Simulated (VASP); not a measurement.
Input of a VASP 6.6.1 run:

File INCAR:

```
SYSTEM = TiB18N18
ALGO = Normal
EDIFF = 1E-6
ENCUT = 520
GGA = PE
GGA_COMPAT = .FALSE.
ISIF = 2
ISMEAR = -1
LASPH = .TRUE.
LCHARG = .FALSE.
LREAL = Auto
LWAVE = .FALSE.
NBANDS = 102
NELM = 120
PREC = Accurate
SIGMA = 0.01
```

Contents of KPOINTS:

```
Automatic mesh
0
Gamma
  1 1 1
  0.25 0.25 0.25
```

Contents of POSCAR:

```
TiB18N18
1.0
    7.4650312809      0.0000000000      0.0000000000
   -3.7325156404      6.4649067293      0.0000000000
    0.0000000000      0.0000000000      6.4954828800
B N Ti
18 18 1
Direct
    0.1173248149      0.2182703358      0.2462288681
    0.2166491418      0.1150777340      0.7571332615
    0.1173312878      0.5498699193      0.2459735937
    0.2143833105      0.4480964612      0.7541189056
    0.1195737731      0.8851631106      0.2493180815
    0.2166171871      0.7834136554      0.7573367189
    0.4504431372      0.2159054179      0.2497164234
    0.5482809961      0.1148820210      0.7574665301
    0.4467397659      0.5490616965      0.2340533945
    0.5472853774      0.4441668722      0.7690981107
    0.4504560751      0.8850094839      0.2445348274
    0.5471411619      0.7844828081      0.7595912346
    0.7857305052      0.2184336484      0.2458484692
    0.8835048625      0.1173420098      0.7536417308
    0.7868128853      0.5487912336      0.2433618162
    0.8835227745      0.4482845107      0.7586973325
    0.7866658289      0.8891222664      0.2340414563
    0.8872303755      0.7842660518      0.7690095173
    0.1054518522      0.2264543131      0.7500913142
    0.2285134392      0.1068273973      0.2534083682
    0.1055061940      0.5597252348      0.7529798428
    0.2257988440      0.4389169518      0.2417816996
    0.1081601692      0.8943945937      0.7614217617
    0.2284890722      0.7735602612      0.2505516954
    0.4370525222      0.2232763436      0.7623560075
    0.5619679556      0.1070159069      0.2510431738
    0.4383012919      0.5592987917      0.7659614725
    0.5617927961      0.4396585239      0.2373073525
    0.4374686698      0.8945374638      0.7577663632
    0.5613766692      0.7738551825      0.2260208262
    0.7720261433      0.2262844619      0.7523851846
    0.8969184579      0.1100238550      0.2409893994
    0.7725702118      0.5594466935      0.7767228010
    0.8964928469      0.4387528806      0.2454140265
    0.7721450983      0.8935865788      0.7657209327
    0.8956718421      0.7739672656      0.2370357132
    0.6669477616      0.6666566580      0.5014100685
```

Potentials or basis: VASP PAW PBE potentials, release 64 (B, N, Ti_sv).

The run is started by

```bash
$ cat potpaw_PBE.64/B/POTCAR potpaw_PBE.64/N/POTCAR potpaw_PBE.64/Ti_sv/POTCAR > POTCAR
$ mpirun -np 1 vasp_std > vasp.out
```

(1) Predict the band gap on the k mesh.

(2) Predict the largest force.

(3) Estimate the pressure.

Results:

(1) 0.61 eV.

(2) 0.266 eV/Å.

(3) 12.7 GPa.

Run time: the PBE single point behind this (37 atoms in its input) needed 6.5 min of wall time on one MPI rank of Intel Xeon 8481C. The host was shared with other jobs.
